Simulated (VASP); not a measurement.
The system is GaSb.

```
Ga Sb
1.0
     4.63758    0.00000    0.00000
     0.00000    4.63758    0.00000
     0.00000    0.00000    4.67479
Ga Sb
2 2
Direct
  0.50000 0.50000 0.00000
  0.00000 0.00000 0.00000
  0.50000 0.00000 0.39391
  0.00000 0.50000 0.60609
```

```yaml
Program: VASP 6.6.1
Task: relaxation of cell and atoms
Functional: PBE
Potentials_or_basis: VASP PAW PBE potentials, release 64 (Ga_d, Sb)
Cutoff: 500 eV
k_mesh: 10 × 10 × 10
Occupations: gaussian, width 0.1 eV
Spin: no spin polarisation
```

At the start: pressure -1.2 GPa; volume 25.14 Å³/atom.

Problem. How do energy, volume and symmetry change on relaxing?

Solution. Over 18 steps the energy falls by 26.6 meV/atom and the volume is 25.76 Å³/atom (+2.5 %); space group P4/nmm (No. 129, to 0.1 Å) before and after.

The path:
```csv
step,energy change (eV),largest force (eV/Å),pressure (GPa),volume (Å³)
1,0.0000,0.4724,-1.16,100.54
2,-0.0306,0.3978,0.22,97.92
3,-0.0349,0.3321,1.03,96.58
4,-0.0579,0.2237,0.81,97.34
5,-0.0720,0.0402,0.52,98.56
6,-0.0812,0.0909,-0.29,100.36
7,-0.0823,0.1154,-0.68,101.31
8,-0.0887,0.1093,-0.52,101.25
9,-0.0979,0.1044,-0.15,101.08
10,-0.0982,0.0751,0.72,100.58
11,-0.1011,0.0917,0.29,100.84
12,-0.1035,0.0883,0.06,101.66
13,-0.1046,0.0862,-0.17,102.47
14,-0.1047,0.0856,-0.27,102.81
15,-0.1064,0.0136,0.04,102.74
16,-0.1064,0.0071,0.07,102.73
17,-0.1064,0.0054,0.09,102.73
18,-0.1065,0.0002,-0.02,103.03
```

Final structure:
```xyz
4
Lattice="4.5509 0.0000 0.0000 0.0000 4.5509 0.0000 0.0000 0.0000 4.9748" Properties=species:S:1:pos:R:3 pbc="T T T"
Ga    2.2754    2.2754    4.9748
Ga    0.0000    4.5509    4.9748
Sb    2.2754    4.5509    1.7056
Sb    0.0000    2.2754    3.2692
```

Run time: the PBE cell relaxation behind this (4 atoms in its input) needed 54 min (wall time) on one MPI rank of virtual AMD Turin. The command was `mpirun -np 1 vasp_std > vasp.out`. The host was shared with other jobs.
